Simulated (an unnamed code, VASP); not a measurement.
**Two plane-wave programs on ZrN**

The input INCAR:

```
ALGO = Normal
EDIFF = 1E-6
ENCUT = 600
GGA_COMPAT = F
ISIF = 2
ISMEAR = 1
LASPH = T
LCHARG = F
LREAL = F
LWAVE = F
NBANDS = 16
NELM = 120
PREC = Accurate
SIGMA = 0.05
```

Contents of KPOINTS:

```
k-points
0
Gamma
  11 11 11
```

Contents of POSCAR:

```
ZrN
1.0
    0.0000000000      2.3000000000      2.3000000000
    2.3000000000      0.0000000000      2.3000000000
    2.3000000000      2.3000000000      0.0000000000
Zr N
1 1
Direct
    0.5000000000      0.5000000000      0.5000000000
    0.0000000000      0.0000000000      0.0000000000
```

Input for the unnamed code:

```yaml
crystal:
  lattice:
    - [0.0, 2.3, 2.3]
    - [2.3, 0.0, 2.3]
    - [2.3, 2.3, 0.0]
  atoms:
    - { symbol: Zr, position: [0.5, 0.5, 0.5] }
    - { symbol: "N", position: [0.0, 0.0, 0.0] }
kpoints:
  mp_grid:
    grid: [11, 11, 11]
    shift: [0.0, 0.0, 0.0]
hamiltonian:
  xc: lda
scf:
  convergence:
    dr2_threshold: 1.0e-09
  occupations:
    method: cold
    width: 0.05
output:
  forces: true
  stress: true
```

Alike in both runs: task single point; functional LDA; k mesh 11 × 11 × 11; no spin polarisation.

|  | VASP | unnamed code |
| --- | --- | --- |
| version | VASP 6.6.1 | unnamed code |
| potentials or method | VASP PAW LDA potentials, release 64 (Zr_sv, N), cutoff 600 eV | plane waves, PAW |
| occupations | methfessel-paxton of order 1, width 0.05 eV | cold, width 0.05 eV |
| valence electrons in the cell | 17 | 17 |

VASP gave:

| Quantity | Value |
| --- | --- |
| pressure (GPa) | -12.0 |

What did the unnamed code give for the same quantities?

Pressure (GPa): -12.6.

LDA's correlation is that of Perdew and Zunger in VASP and of Perdew and Wang (1992) in the unnamed code. The unnamed code's warnings: stress scf threshold loose.
